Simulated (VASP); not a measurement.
# Cd2TeO3 (P-6m2) in VASP: a series of runs

The runs below take Cd2TeO3 through single point, relaxation of cell and atoms, with PBE.

All numbers are computed with VASP 6.6.1; they aren't measurements. Logs are shortened: lines on timing, memory, paths and dates and some standing lists are left out, and cuts for length are marked.

**1. The cell of the first run**

It takes space group P-6m2 (No. 187, hexagonal). The conventional cell has a = 3.840 Å, b = 3.840 Å, c = 7.747 Å, α = 90.00°, β = 90.00°, γ = 120.00°. Within 3.4 Å of Cd (site symmetry 3m) lie 9 O at 2.61 to 3.33 Å and 1 Cd at 2.77 Å and 3 Te at 3.33 Å. Te (site symmetry -6m2) has 3 O at 2.22 Å within 2.9 Å. Within 2.9 Å of O (site symmetry -6m2) lie 3 O at 2.22 Å and 6 Cd at 2.61 Å. O (site symmetry -6m2) has 3 Te at 2.22 Å within 2.9 Å. O (site symmetry -6m2) has 3 O at 2.22 Å and 6 Cd at 2.61 Å within 2.9 Å.

The cell was generated, and may not be a known phase.

**2. Single point, PBE**

INCAR

```
PREC = Accurate ; ENCUT = 520
EDIFF = 1E-6 ; ISMEAR = 0
SIGMA = 0.1 ; LREAL = False
LASPH = True ; NELM = 100
ALGO = Normal ; ISIF = 2
LWAVE = False ; LCHARG = True
GGA = PE ; LELF = True
LVHAR = True ; NBANDS = 33
```

KPOINTS

```
Automatic mesh
0
Gamma
  6 6 2
```

POSCAR

```
Cd2TeO3
1.0
    3.8400197472      0.0000000027      0.0000000000
   -1.9200098760      3.3255546508      0.0000000000
    0.0000000000      0.0000000000      7.7465691972
Cd Te O
2 1 3
Direct
    0.0000000000      0.0000000000      0.3210015172
    0.0000000000      0.0000000000      0.6789984828
    0.3333333333      0.6666666667      0.0000000000
    0.3333333333      0.6666666667      0.5000000000
    0.6666666667      0.3333333333      0.0000000000
    0.6666666667      0.3333333333      0.5000000000
```

Potentials or basis: VASP PAW PBE potentials, release 64 (Cd, Te, O).

Launch:

```sh
$ cat potpaw_PBE.64/Cd/POTCAR potpaw_PBE.64/Te/POTCAR potpaw_PBE.64/O/POTCAR > POTCAR
$ mpirun -np 1 vasp_std > vasp.out
```

OUTCAR:

```text
PREC = Accurate
   ENCUT = 520
   EDIFF = 1E-6
   ISMEAR = 0
   LREAL = False
   LASPH = True
   NELM = 100
   ISIF = 2
   GGA = PE

 ion  position               nearest neighbor table
   1  0.000  0.000  0.321-   4 2.61   6 2.61   6 2.61   4 2.61   6 2.61   4 2.61   2 2.77   3 3.33
                             3 3.33   3 3.33
   2  0.000  0.000  0.679-   4 2.61   6 2.61   6 2.61   4 2.61   6 2.61   4 2.61   1 2.77   3 3.33
                             3 3.33   3 3.33
   3  0.333  0.667  0.000-   5 2.22   5 2.22   5 2.22   1 3.33   2 3.33   2 3.33   1 3.33   2 3.33
                             1 3.33
   4  0.333  0.667  0.500-   1 2.61   2 2.61   1 2.61   2 2.61   1 2.61   2 2.61
   5  0.667  0.333  0.000-   3 2.22   3 2.22   3 2.22
   6  0.667  0.333  0.500-   1 2.61   2 2.61   1 2.61   2 2.61   1 2.61   2 2.61

  LATTYP: Found a hexagonal cell.
 ALAT       =     3.8400197472
 C/A-ratio  =     2.0173253543

  Lattice vectors:

 A1 = (   3.8400197472,   0.0000000027,   0.0000000000)
 A2 = (  -1.9200098760,   3.3255546508,   0.0000000000)
 A3 = (   0.0000000000,   0.0000000000,   7.7465691972)

Analysis of symmetry for initial positions (statically):
=====================================================================
 Subroutine PRICEL returns:
 Original cell was already a primitive cell.

 Routine SETGRP: Setting up the symmetry group for a
 hexagonal supercell.

 Subroutine GETGRP returns: Found 12 space group operations
 (whereof 12 operations were pure point group operations)
 out of a pool of 24 trial point group operations.

The static configuration has the point symmetry D_3h.

Analysis of symmetry for dynamics (positions and initial velocities):
=====================================================================
 Subroutine PRICEL returns:
 Original cell was already a primitive cell.

 Routine SETGRP: Setting up the symmetry group for a
 hexagonal supercell.

 Subroutine GETGRP returns: Found 12 space group operations
 (whereof 12 operations were pure point group operations)
 out of a pool of 24 trial point group operations.

The dynamic configuration has the point symmetry D_3h.

 Subroutine INISYM returns: Found 12 space group operations
 (whereof 12 operations are pure point group operations),
 and found     1 'primitive' translations

----------------------------------------------------------------------------------------

                                     Primitive cell

  volume of cell :      98.9252

  direct lattice vectors                    reciprocal lattice vectors
     3.840019747  0.000000003  0.000000000     0.260415327  0.150350860  0.000000000
    -1.920009876  3.325554651  0.000000000    -0.000000000  0.300701719  0.000000000
     0.000000000  0.000000000  7.746569197     0.000000000  0.000000000  0.129089404

  length of vectors
     3.840019747  3.840019747  7.746569197     0.300701719  0.300701719  0.129089404

  position of ions in fractional coordinates (direct lattice)
     0.000000000  0.000000000  0.321001517
     0.000000000  0.000000000  0.678998483
     0.333333333  0.666666667  0.000000000
     0.333333333  0.666666667  0.500000000
     0.666666667  0.333333333  0.000000000
     0.666666667  0.333333333  0.500000000

  ion indices of the primitive-cell ions
   primitive index   ion index
                 1           1
                 2           2
                 3           3
                 4           4
                 5           5
                 6           6

----------------------------------------------------------------------------------------

 KPOINTS: Automatic mesh

Automatic generation of k-mesh.
 Grid dimensions read from file:
 generate k-points for:    6    6    2

 Generating k-lattice:

  Cartesian coordinates                     Fractional coordinates (reciprocal lattice)
     0.043402555  0.025058477  0.000000000     0.166666667  0.000000000  0.000000000
    -0.000000000  0.050116953  0.000000000     0.000000000  0.166666667  0.000000000
     0.000000000  0.000000000  0.064544702     0.000000000  0.000000000  0.500000000

  Length of vectors
     0.050116953  0.050116953  0.064544702

  Shift w.r.t. Gamma in fractional coordinates (k-lattice)
     0.000000000  0.000000000  0.000000000

 Subroutine IBZKPT returns following result:
 ===========================================

 Found     14 irreducible k-points:

 Following reciprocal coordinates:
            Coordinates               Weight
  0.000000  0.000000  0.000000      1.000000
  0.166667 -0.000000  0.000000      6.000000
  0.333333 -0.000000  0.000000      6.000000
  0.500000 -0.000000  0.000000      3.000000
  0.166667  0.166667  0.000000      6.000000
  0.333333  0.166667  0.000000     12.000000
  0.333333  0.333333  0.000000      2.000000
  0.000000  0.000000  0.500000      1.000000
  0.166667 -0.000000  0.500000      6.000000
  0.333333 -0.000000  0.500000      6.000000
  0.500000 -0.000000  0.500000      3.000000
  0.166667  0.166667  0.500000      6.000000
  0.333333  0.166667  0.500000     12.000000
  0.333333  0.333333  0.500000      2.000000
   k-points           NKPTS =     14   k-points in BZ     NKDIM =     14   number of bands    NBANDS=     33
   number of dos      NEDOS =    301   number of ions     NIONS =      6
   total plane-waves  NPLWV =  54000
   dimension x,y,z NGX =    30 NGY =   30 NGZ =   60
   dimension x,y,z NGXF=    60 NGYF=   60 NGZF=  120
   ions per type =               2   1   3
   NGX,Y,Z   is equivalent  to a cutoff of  12.99, 12.99, 12.88 a.u.
   NGXF,Y,Z  is equivalent  to a cutoff of  25.98, 25.98, 25.75 a.u.
 SYSTEM =  unknown system
   PREC   = accura    normal or accurate (medium, high low for compatibility)
   ISTART =      0    job   : 0-new  1-cont  2-samecut
   ICHARG =      2    charge: 1-file 2-atom 10-const
   ISPIN  =      1    spin polarized calculation?
   LNONCOLLINEAR =      F non collinear calculations
   LSORBIT =      F    spin-orbit coupling
   LASPH  =      T    aspherical Exc in radial PAW
   ENCUT  =  520.0 eV  38.22 Ry    6.18 a.u.   7.14  7.14 14.40*2*pi/ulx,y,z
   NELM   =    100;   NELMIN=  2; NELMDL= -5     # of ELM steps
   EDIFF  = 0.1E-05   stopping-criterion for ELM
   LREAL  =      F    real-space projection
   EDIFFG = 0.1E-04   stopping-criterion for IOM
   NSW    =      0    number of steps for IOM
   IBRION =     -1    ionic relax: 0-MD 1-quasi-New 2-CG
   NFREE  =      0    steps in history (QN), initial steepest desc. (CG)
   ISIF   =      2    stress and relaxation
   ISYM   =      2    0-nonsym 1-usesym 2-fastsym
   POTIM  = 0.5000    time-step for ionic-motion
   TEBEG  =    0.0;   TEEND  =   0.0 temperature during run
   PSTRESS=    0.0 pullay stress
   NELECT =      48.0000    total number of electrons
   NUPDOWN=      -1.0000    fix difference up-down
   EMIN   =  10.00;   EMAX   =-10.00  energy-range for DOS
   EFERMI =   0.00;   METHOD = LEGACY
   ISMEAR =     0;   SIGMA  =   0.10  broadening in eV -4-tet -1-fermi 0-gaus
   EFERMI_NEDOS =   21; number of points for ismear=-14 and -15
   IALGO  =     38    algorithm
   IMIX   =      4    mixing-type and parameters
     AMIX     =   0.40;   BMIX     =  1.00
     AMIX_MAG =   1.60;   BMIX_MAG =  1.00
  volume/ion in A,a.u.               =      16.49       111.26
  Fermi-wavevector in a.u.,A,eV,Ry     =   1.286430  2.431001 22.516321  1.654903
  Thomas-Fermi vector in A             =   2.418505
   LORBIT       =      0    0 simple, 1 ext, 2 COOP (PROOUT), +10 PAW based schemes
   GGA     = PE    functional components
   LHFCALC =     F    Hartree Fock is set to
   AEXX    =    0.0000 exact exchange contribution
   IVDW    =     0    specifies the selected vdW correction
   LEPSILON=     F    determine dielectric tensor
   LRPA    =     F    only Hartree local field effects (RPA)
 non-spin polarized calculation
 Gauss-broadening in eV      SIGMA  =   0.10
  energy-cutoff  :      520.00
  volume of cell :       98.93
 maximum number of plane-waves:      2700
 NGX is ok and might be reduce to    30

 number of electron      48.0000027 magnetization

 Free energy of the ion-electron system (eV)
  ---------------------------------------------------
  ext. energy  EPLUGINS =         0.00000000
  ---------------------------------------------------
  free energy    TOTEN  =       -18.80710323 eV

  energy without entropy =      -18.79047978  energy(sigma->0) =      -18.79879150

 E-fermi :   3.6926     XC(G=0): -10.5682

 val. band max:        3.5937503738   @ k =   0.3333   0.1667   0.0000
 cond. band min:       3.7116663000   @ k =   0.5000  -0.0000   0.0000
 fundamental gap:      0.1179159262
 Fermi energy:         3.6925517423

 k-point     1 :       0.0000    0.0000    0.0000
  band No.  band energies     occupation
      1     -15.3941      2.00000
      2     -14.8615      2.00000
      3     -11.7083      2.00000
      4      -5.9853      2.00000
      5      -4.8692      2.00000
      6      -4.5887      2.00000
[... 25 lines left out ...]
     32      12.7071      0.00000
     33      13.5826      0.00000

 k-point     2 :       0.1667   -0.0000    0.0000
  band No.  band energies     occupation
      1     -15.2526      2.00000
      2     -14.7064      2.00000
      3     -11.9516      2.00000
      4      -6.6134      2.00000
      5      -4.8895      2.00000
      6      -4.6638      2.00000
[... 25 lines left out ...]
     32      11.4929      0.00000
     33      12.5958      0.00000
[... 394 lines left out ...]
     32      10.8370      0.00000
     33      11.1359      0.00000

 k-point    14 :       0.3333    0.3333    0.5000
  band No.  band energies     occupation
      1     -14.6654      2.00000
      2     -13.4857      2.00000
      3     -13.4396      2.00000
      4      -8.2498      2.00000
      5      -4.9180      2.00000
      6      -4.6161      2.00000
[... 25 lines left out ...]
     32       9.8891      0.00000
     33      11.0250      0.00000

------------------------ aborting loop because EDIFF is reached ----------------------------------------

  FORCE on cell =-STRESS in cart. coord.  units (eV):
  Direction    XX          YY          ZZ          XY          YZ          ZX
  --------------------------------------------------------------------------------------
  -------------------------------------------------------------------------------------
  Total        0.0292995      0.0292995      0.1655016     -0.0000000      0.0000000      0.0000000
  in kB        0.4745308      0.4745308      2.6804390     -0.0000000      0.0000000      0.0000000
  external PRESSURE =       1.2098335 kB  Pullay stress =       0.0000000 kB

 VOLUME and BASIS-vectors are now :
 -----------------------------------------------------------------------------
  energy-cutoff  :      520.00
  volume of cell :       98.93
      direct lattice vectors                 reciprocal lattice vectors
     3.840019747  0.000000003  0.000000000     0.260415327  0.150350860  0.000000000
    -1.920009876  3.325554651  0.000000000    -0.000000000  0.300701719  0.000000000
     0.000000000  0.000000000  7.746569197     0.000000000  0.000000000  0.129089404

 POSITION                                       TOTAL-FORCE (eV/Angst)
 -----------------------------------------------------------------------------------
      0.00000      0.00000      2.48666        -0.000000      0.000000     -0.068599
      0.00000      0.00000      5.25991        -0.000000      0.000000      0.068599
     -0.00000      2.21704      0.00000        -0.000000      0.000000      0.000000
     -0.00000      2.21704      3.87328         0.000000     -0.000000      0.000000
      1.92001      1.10852      0.00000         0.000000     -0.000000      0.000000
      1.92001      1.10852      3.87328         0.000000     -0.000000      0.000000
 -----------------------------------------------------------------------------------
    total drift:                               -0.000000      0.000000      0.000000

  FREE ENERGIE OF THE ION-ELECTRON SYSTEM (eV)
  ---------------------------------------------------
  free  energy   TOTEN  =       -18.8071032298 eV

  energy  without entropy=      -18.7904797764  energy(sigma->0) =      -18.79879150
```

Wall time 2.1 min (1 thread of Intel Xeon 8259CL, shared host); peak memory 0.24 GiB.

Results:

```yaml
Free_energy: -18.8071 eV
Pressure: 0.1 GPa
Largest_force: 0.069 eV/Å
Band_gap_on_the_k_mesh: zero (bands 24 and 25 overlap by 0.43 eV)
```

Forces in eV/Å, atoms in the order of the input:
```
Cd   0.000  0.000 -0.069
Cd   0.000  0.000  0.069
Te   0.000  0.000  0.000
O    0.000  0.000  0.000
O    0.000  0.000  0.000
O    0.000  0.000  0.000
```

Levels at points of the mesh, in eV from the Fermi level:
```tsv
k point	band 21	band 22	band 23	band 24	band 25	band 26	band 27	band 28
(0.00, 0.00, 0.00)	-1.58	-0.99	-0.76	-0.76	-0.10	1.38	1.38	4.22
(0.50, 0.00, 0.00)	-2.29	-1.17	-0.83	0.02	0.41	1.43	2.90	3.61
(0.00, 0.00, 0.50)	-1.12	-0.95	-0.73	-0.73	1.26	1.34	1.34	1.34
(0.50, 0.00, 0.50)	-2.00	-1.90	-0.75	0.03	0.41	1.49	3.41	3.58
```

Caveat: the k points lie up to 0.41 Å⁻¹ apart; semilocal functionals underestimate gaps, and a narrow one can read as zero; spin-orbit coupling is left out, which moves the levels of the heavy elements.

[end of part 1 of 3]

The gap in the log of VASP goes by the Fermi energy; the results here count the filled bands.